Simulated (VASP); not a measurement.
# MnHg (P4/mmm) in VASP: a series of runs

Runs on MnHg. Level: PBE. Tasks: electric field gradients.

All numbers are computed with VASP 6.6.1; they aren't measurements. Logs are shortened: lines on timing, memory, paths and dates and some standing lists are left out, and cuts for length are marked.

**1. The cell of the first run**

It takes space group P4/mmm (No. 123, tetragonal). The conventional cell has a = 3.288 Å, b = 3.288 Å, c = 3.313 Å, α = 90.00°, β = 90.00°, γ = 90.00°. Mn (site symmetry 4/mmm) has 8 Hg at 2.85 Å and 6 Mn at 3.29 to 3.31 Å within 3.8 Å. Hg (site symmetry 4/mmm) has 8 Mn at 2.85 Å and 6 Hg at 3.29 to 3.31 Å within 3.8 Å.

**2. Electric field gradients, PBE, collinear spin, ferromagnetic start**

Input file INCAR:

```
SYSTEM = MnHg
PREC     = Accurate       ! precision mode
ENCUT    = 520            ! plane-wave cutoff, eV
EDIFF    = 1E-8           ! SCF threshold, eV
ISMEAR   = -1             ! smearing method
SIGMA    = 0.05           ! smearing width, eV
LREAL    = .False.        ! projectors in reciprocal space
LASPH    = .True.         ! aspherical terms in the spheres
NELM     = 150            ! most SCF steps
ALGO     = Normal         ! electronic algorithm
ISIF     = 2              ! what is computed and relaxed
LWAVE    = .False.        ! write WAVECAR
LCHARG   = .False.        ! write CHGCAR
ISPIN    = 2              ! spin polarisation
MAGMOM   = 4 0            ! initial moments
LORBIT   = 11             ! projections on sites
LMAXMIX  = 4              ! l up to which the mixer works
GGA      = PE             ! functional
LEFG     = .True.       
NBANDS   = 24             ! bands
```

Input file KPOINTS:

```
regular mesh
0
Gamma
  11 11 11
  0 0 0
```

Input file POSCAR:

```
MnHg
1.0
    3.2880000000      0.0000000000      0.0000000000
    0.0000000000      3.2880000000      0.0000000000
    0.0000000000      0.0000000000      3.3130000000
Mn Hg
1 1
Direct
    0.5000000000      0.5000000000      0.5000000000
    0.0000000000      0.0000000000      0.0000000000
```

Potentials or basis: VASP PAW PBE potentials, release 64 (Mn_pv, Hg).

Launch:

```
$ cat potpaw_PBE.64/Mn_pv/POTCAR potpaw_PBE.64/Hg/POTCAR > POTCAR
$ mpirun -np 1 vasp_std > vasp.out
```

OUTCAR:

```text
SYSTEM = MnHg
   PREC = Accurate
   ENCUT = 520
   EDIFF = 1E-8
   ISMEAR = -1
   LREAL = .False.
   LASPH = .True.
   NELM = 150
   ISIF = 2
   ISPIN = 2
   LORBIT = 11
   GGA = PE

 ion  position               nearest neighbor table
   1  0.500  0.500  0.500-   2 2.85   2 2.85   2 2.85   2 2.85   2 2.85   2 2.85   2 2.85   2 2.85

   2  0.000  0.000  0.000-   1 2.85   1 2.85   1 2.85   1 2.85   1 2.85   1 2.85   1 2.85   1 2.85

  LATTYP: Found a simple tetragonal cell.
 ALAT       =     3.2880000000
 C/A-ratio  =     1.0076034063

  Lattice vectors:

 A1 = (   3.2880000000,   0.0000000000,   0.0000000000)
 A2 = (   0.0000000000,   3.2880000000,   0.0000000000)
 A3 = (   0.0000000000,   0.0000000000,   3.3130000000)

Analysis of symmetry for initial positions (statically):
=====================================================================
 Subroutine PRICEL returns:
 Original cell was already a primitive cell.

 Routine SETGRP: Setting up the symmetry group for a
 simple tetragonal supercell.

 Subroutine GETGRP returns: Found 16 space group operations
 (whereof 16 operations were pure point group operations)
 out of a pool of 16 trial point group operations.

The static configuration has the point symmetry D_4h.

Analysis of symmetry for dynamics (positions and initial velocities):
=====================================================================
 Subroutine PRICEL returns:
 Original cell was already a primitive cell.

 Routine SETGRP: Setting up the symmetry group for a
 simple tetragonal supercell.

 Subroutine GETGRP returns: Found 16 space group operations
 (whereof 16 operations were pure point group operations)
 out of a pool of 16 trial point group operations.

The dynamic configuration has the point symmetry D_4h.

Analysis of structural, dynamic, and magnetic symmetry:
=====================================================================
 Subroutine PRICEL returns:
 Original cell was already a primitive cell.

 Routine SETGRP: Setting up the symmetry group for a
 simple tetragonal supercell.

 Subroutine GETGRP returns: Found 16 space group operations
 (whereof 16 operations were pure point group operations)
 out of a pool of 16 trial point group operations.

The overall configuration has the point symmetry D_4h.

 Subroutine INISYM returns: Found 16 space group operations
 (whereof 16 operations are pure point group operations),
 and found     1 'primitive' translations

----------------------------------------------------------------------------------------

                                     Primitive cell

  volume of cell :      35.8167

  direct lattice vectors                    reciprocal lattice vectors
     3.288000000  0.000000000  0.000000000     0.304136253  0.000000000  0.000000000
     0.000000000  3.288000000  0.000000000     0.000000000  0.304136253  0.000000000
     0.000000000  0.000000000  3.313000000     0.000000000  0.000000000  0.301841232

  length of vectors
     3.288000000  3.288000000  3.313000000     0.304136253  0.304136253  0.301841232

  position of ions in fractional coordinates (direct lattice)
     0.500000000  0.500000000  0.500000000
     0.000000000  0.000000000  0.000000000

  ion indices of the primitive-cell ions
   primitive index   ion index
                 1           1
                 2           2

----------------------------------------------------------------------------------------

 KPOINTS: regular mesh

Automatic generation of k-mesh.
 Grid dimensions read from file:
 generate k-points for:   11   11   11

 Generating k-lattice:

  Cartesian coordinates                     Fractional coordinates (reciprocal lattice)
     0.027648750  0.000000000  0.000000000     0.090909091  0.000000000  0.000000000
     0.000000000  0.027648750  0.000000000     0.000000000  0.090909091  0.000000000
     0.000000000  0.000000000  0.027440112     0.000000000  0.000000000  0.090909091

  Length of vectors
     0.027648750  0.027648750  0.027440112

  Shift w.r.t. Gamma in fractional coordinates (k-lattice)
     0.000000000  0.000000000  0.000000000

 Subroutine IBZKPT returns following result:
 ===========================================

 Found    126 irreducible k-points:

 Following reciprocal coordinates:
            Coordinates               Weight
  0.000000  0.000000  0.000000      1.000000
  0.090909  0.000000  0.000000      4.000000
  0.181818  0.000000  0.000000      4.000000
  0.272727  0.000000  0.000000      4.000000
  0.363636  0.000000  0.000000      4.000000
  0.454545  0.000000  0.000000      4.000000
[... 16 lines left out ...]
  0.090909  0.000000  0.090909      8.000000
  0.181818  0.000000  0.090909      8.000000
 [... further k-points ...]
   k-points           NKPTS =    126   k-points in BZ     NKDIM =    126   number of bands    NBANDS=     24
   number of dos      NEDOS =    301   number of ions     NIONS =      2
   total plane-waves  NPLWV =  16128
   dimension x,y,z NGX =    24 NGY =   24 NGZ =   28
   dimension x,y,z NGXF=    48 NGYF=   48 NGZF=   56
   ions per type =               1   1
   NGX,Y,Z   is equivalent  to a cutoff of  12.13, 12.13, 14.05 a.u.
   NGXF,Y,Z  is equivalent  to a cutoff of  24.27, 24.27, 28.10 a.u.
 SYSTEM =  MnHg
   PREC   = accura    normal or accurate (medium, high low for compatibility)
   ISTART =      0    job   : 0-new  1-cont  2-samecut
   ICHARG =      2    charge: 1-file 2-atom 10-const
   ISPIN  =      2    spin polarized calculation?
   LNONCOLLINEAR =      F non collinear calculations
   LSORBIT =      F    spin-orbit coupling
   LASPH  =      T    aspherical Exc in radial PAW
   ENCUT  =  520.0 eV  38.22 Ry    6.18 a.u.   6.11  6.11  6.16*2*pi/ulx,y,z
   NELM   =    150;   NELMIN=  2; NELMDL= -5     # of ELM steps
   EDIFF  = 0.1E-07   stopping-criterion for ELM
   LREAL  =      F    real-space projection
   EDIFFG = 0.1E-06   stopping-criterion for IOM
   NSW    =      0    number of steps for IOM
   IBRION =     -1    ionic relax: 0-MD 1-quasi-New 2-CG
   NFREE  =      0    steps in history (QN), initial steepest desc. (CG)
   ISIF   =      2    stress and relaxation
   ISYM   =      2    0-nonsym 1-usesym 2-fastsym
   POTIM  = 0.5000    time-step for ionic-motion
   TEBEG  =    0.0;   TEEND  =   0.0 temperature during run
   PSTRESS=    0.0 pullay stress
   NELECT =      25.0000    total number of electrons
   NUPDOWN=      -1.0000    fix difference up-down
   EMIN   =  10.00;   EMAX   =-10.00  energy-range for DOS
   EFERMI =   0.00;   METHOD = LEGACY
   ISMEAR =    -1;   SIGMA  =   0.05  broadening in eV -4-tet -1-fermi 0-gaus
   EFERMI_NEDOS =   21; number of points for ismear=-14 and -15
   IALGO  =     38    algorithm
   IMIX   =      4    mixing-type and parameters
     AMIX     =   0.40;   BMIX     =  1.00
     AMIX_MAG =   1.60;   BMIX_MAG =  1.00
  volume/ion in A,a.u.               =      17.91       120.85
  Fermi-wavevector in a.u.,A,eV,Ry     =   1.452200  2.744260 28.693127  2.108885
  Thomas-Fermi vector in A             =   2.569610
   LORBIT       =     11    0 simple, 1 ext, 2 COOP (PROOUT), +10 PAW based schemes
   GGA     = PE    functional components
   LHFCALC =     F    Hartree Fock is set to
   AEXX    =    0.0000 exact exchange contribution
   IVDW    =     0    specifies the selected vdW correction
   LEPSILON=     F    determine dielectric tensor
   LRPA    =     F    only Hartree local field effects (RPA)
 spin polarized calculation
  energy-cutoff  :      520.00
  volume of cell :       35.82
 maximum number of plane-waves:       979
   NGX = 13   NGY = 13   NGZ = 13

 number of electron      25.0000000 magnetization       3.8979237

 Free energy of the ion-electron system (eV)
  ---------------------------------------------------
  ext. energy  EPLUGINS =         0.00000000
  ---------------------------------------------------
  free energy    TOTEN  =        -8.48926925 eV

  energy without entropy =       -8.47302366  energy(sigma->0) =       -8.48114645

 E-fermi :   5.6979     XC(G=0): -11.7752

 val. band max:        5.6926648665   @ k =   0.0909   0.0000   0.4545
 cond. band min:       5.6998600307   @ k =   0.0000   0.0000   0.1818
 fundamental gap:      0.0071951642
 Fermi energy:         5.6979083221

 spin component 1

 k-point     1 :       0.0000    0.0000    0.0000
  band No.  band energies     occupation
      1     -44.4662      1.00000
      2     -44.4611      1.00000
      3     -44.4611      1.00000
      4      -4.0845      1.00000
      5      -2.6634      1.00000
      6      -2.6522      1.00000
[... 16 lines left out ...]
     23      22.8628      0.00000
     24      26.6920      0.00000
[... 598 lines left out ...]
      2     -44.4663      1.00000
      3     -44.4607      1.00000
      4      -3.4646      1.00000
      5      -2.5227      1.00000
      6      -2.3680      1.00000
[... 16 lines left out ...]
     23      22.5674      0.00000
     24      24.2689      0.00000

 [... further k-points ...]

 spin component 2

 k-point     1 :       0.0000    0.0000    0.0000
  band No.  band energies     occupation
      1     -40.4380      1.00000
      2     -40.4354      1.00000
      3     -40.4354      1.00000
      4      -3.8633      1.00000
      5      -2.6431      1.00000
      6      -2.6288      1.00000
[... 16 lines left out ...]
     23      22.8963      0.00000
     24      27.6551      0.00000
[... 598 lines left out ...]
      2     -40.4392      1.00000
      3     -40.4349      1.00000
      4      -3.2617      1.00000
      5      -2.5179      1.00000
      6      -2.3389      1.00000
[... 16 lines left out ...]
     23      22.8966      0.00000
     24      24.7077      0.00000

 [... further k-points ...]

------------------------ aborting loop because EDIFF is reached ----------------------------------------

  FORCE on cell =-STRESS in cart. coord.  units (eV):
  Direction    XX          YY          ZZ          XY          YZ          ZX
  --------------------------------------------------------------------------------------
  -------------------------------------------------------------------------------------
  Total        0.5590147      0.5590147      0.5482582      0.0000000     -0.0000000      0.0000000
  in kB       25.0062615     25.0062615     24.5250950      0.0000000     -0.0000000      0.0000000
  external PRESSURE =      24.8458727 kB  Pullay stress =       0.0000000 kB

 VOLUME and BASIS-vectors are now :
 -----------------------------------------------------------------------------
  energy-cutoff  :      520.00
  volume of cell :       35.82
      direct lattice vectors                 reciprocal lattice vectors
     3.288000000  0.000000000  0.000000000     0.304136253  0.000000000  0.000000000
     0.000000000  3.288000000  0.000000000     0.000000000  0.304136253  0.000000000
     0.000000000  0.000000000  3.313000000     0.000000000  0.000000000  0.301841232

 POSITION                                       TOTAL-FORCE (eV/Angst)
 -----------------------------------------------------------------------------------
      1.64400      1.64400      1.65650         0.000000      0.000000      0.000000
      0.00000      0.00000      0.00000         0.000000      0.000000      0.000000
 -----------------------------------------------------------------------------------
    total drift:                                0.000000      0.000000     -0.000000

  FREE ENERGIE OF THE ION-ELECTRON SYSTEM (eV)
  ---------------------------------------------------
  free  energy   TOTEN  =        -8.4892692455 eV

  energy  without entropy=       -8.4730236605  energy(sigma->0) =       -8.48114645

 Electric field gradients (V/A^2)
---------------------------------------------------------------------
 ion       V_xx      V_yy      V_zz      V_xy      V_xz      V_yz
---------------------------------------------------------------------
   1      -0.353    -0.353     0.706    -0.000     0.000     0.000
   2       0.718     0.718    -1.437    -0.000    -0.000     0.000
---------------------------------------------------------------------

 Electric field gradients after diagonalization (V/A^2)
 (convention: |V_zz| > |V_xx| > |V_yy|)
----------------------------------------------------------------------
 ion       V_xx      V_yy      V_zz     asymmetry (V_yy - V_xx)/ V_zz
----------------------------------------------------------------------
   1      -0.353    -0.353     0.706       0.000
   2       0.718     0.718    -1.437       0.000
----------------------------------------------------------------------

           NMR quadrupolar parameters

 Cq : quadrupolar parameter    Cq=e*Q*V_zz/h
 eta: asymmetry parameters     (V_yy - V_xx)/ V_zz
 Q  : nuclear electric quadrupole moment in mb (millibarn)
----------------------------------------------------------------------
 ion       Cq(MHz)       eta       Q (mb)
----------------------------------------------------------------------
   1       0.002       0.000       1.000
   2      -0.003       0.000       1.000
----------------------------------------------------------------------

 total charge

# of ion       s       p       d       tot
------------------------------------------
    1        0.254   6.179   4.984  11.417
    2        0.816   0.532   9.256  10.605
--------------------------------------------------
tot          1.070   6.712  14.240  22.022

 magnetization (x)

# of ion       s       p       d       tot
------------------------------------------
    1        0.028   0.017   3.762   3.807
    2       -0.044  -0.059   0.050  -0.053
--------------------------------------------------
tot         -0.016  -0.043   3.812   3.754
```

Run time: 1.9 min. Hardware: 1 thread of Intel Xeon Platinum 8488C (Sapphire Rapids), shared host; peak memory 0.28 GiB.

What came out:

```
Free energy                                           : -8.4893 eV
Pressure                                              : 2.5 GPa
Net moment                                            : 3.90 μB per cell
Site moments                                          : Mn +3.81; Hg -0.05 μB
Largest electric field gradient by atom               : Mn +0.7; Hg -1.4 V/Å²
Valence electrons inside the program's atomic spheres : Mn 11.42; Hg 10.61
```

Electric field gradients, principal values (V/Å²):
| atom | least | middle | greatest (by size) |
| --- | --- | --- | --- |
| 1 Mn | -0.353 | -0.353 | 0.706 |
| 2 Hg | 0.718 | 0.718 | -1.437 |

Caveat: without QUAD_EFG the Cq values of the log hold for a quadrupole moment of 1 mb, not for the nuclei; spin-orbit coupling is left out, which moves the levels of the heavy elements.

[end of part 1 of 2]
